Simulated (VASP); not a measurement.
**CsBr: single point with r2SCAN**

The system is CsBr.

```xyz
2
Lattice="0.0000 4.0082 4.0082 4.0082 0.0000 4.0082 4.0082 4.0082 0.0000" Properties=species:S:1:pos:R:3 pbc="T T T"
Cs    0.0000    0.0000    0.0000
Br    2.0041    2.0041    2.0041
```

```
Program                : VASP 6.6.1
Task                   : single point
Functional             : r2SCAN
Potentials or basis    : VASP PAW PBE potentials, release 64 (Cs_sv, Br)
Cutoff                 : 550 eV
k mesh                 : 4 × 4 × 4
Occupations            : gaussian, width 0.01 eV
Spin                   : no spin polarisation
Dipole correction      : no
Further INCAR settings : ALGO = Normal; EDIFF = 1e-06; NBANDS = 15
```

* Pressure: 0.5 GPa
* Band gap on the k mesh: 4.60 eV (least direct gap 4.83 eV)

Levels at points of the mesh, in eV from the valence-band top:
| k point | band 6 | band 7 | band 8 | band 9 | band 10 | band 11 |
| --- | --- | --- | --- | --- | --- | --- |
| (0.00, 0.00, 0.00) | -0.23 | -0.23 | -0.23 | 4.60 | 7.86 | 7.86 |
| (0.50, 0.00, 0.00) | -0.23 | -0.13 | -0.13 | 6.41 | 6.87 | 7.65 |
| (0.50, 0.50, 0.00) | -0.41 | 0.00 | 0.00 | 6.10 | 6.55 | 8.86 |

It took 95 s on 1 thread of Intel(R) Xeon(R) Platinum 8375C CPU @ 2.90GHz (Ice Lake), with other jobs on the host, peak memory 0.33 GiB.

Caveat: the structure was generated, so it needn't be the stable form of CsBr; the PAW data sets were made with another functional, which shifts forces and pressure a little; spin-orbit coupling is left out, which moves the levels of the heavy elements. A k mesh can miss the band edges.
